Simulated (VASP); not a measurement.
Input of a VASP 6.6.1 run:

INCAR

```
SYSTEM = WS2
ALGO = Normal ; EDIFF = 1E-7
ENCUT = 520 ; GGA = PE
ISIF = 2 ; ISMEAR = -1
LASPH = .TRUE. ; LCHARG = .FALSE.
LREAL = .FALSE. ; LWAVE = .FALSE.
NBANDS = 20 ; NELM = 100
PREC = Accurate ; SIGMA = 0.08
```

KPOINTS

```
k-points
0
G
  13 13 13
  0 0 0
```

The input POSCAR:

```
WS2
1.0
    1.5632103805      0.9025199339      6.1633300000
   -1.5632103805      0.9025199339      6.1633300000
    0.0000000000     -1.8050398679      6.1633300000
W S
1 2
Direct
    0.0000000000      0.0000000000      0.0000000000
    0.7503000000      0.7503000000      0.7503000000
    0.5810000000      0.5810000000      0.5810000000
```

Potentials or basis: VASP PAW PBE potentials, release 64 (W_sv, S).

Run with:

```bash
$ cat potpaw_PBE.64/W_sv/POTCAR potpaw_PBE.64/S/POTCAR > POTCAR
$ mpirun -np 1 vasp_std > vasp.out
```

What does it give for the largest force?

0.766 eV/Å.

Estimate the band gap on the k mesh.

1.10 eV (least direct gap 2.23 eV).

Forces on the atoms (eV/Å):
```
W    0.000  0.000 -0.640
S    0.000  0.000  0.766
S    0.000  0.000 -0.126
```

Caveat: the cell differs from its parent crystal (equal xx and yy strain of -1 %); spin-orbit coupling is left out, which moves the levels of the heavy elements. A k mesh can miss the band edges.

Time and hardware: the PBE single point behind this (3 atoms in its input) took 19 min of wall time on one MPI rank of virtual AMD Turin. The host was shared with other jobs, which can slow a run.
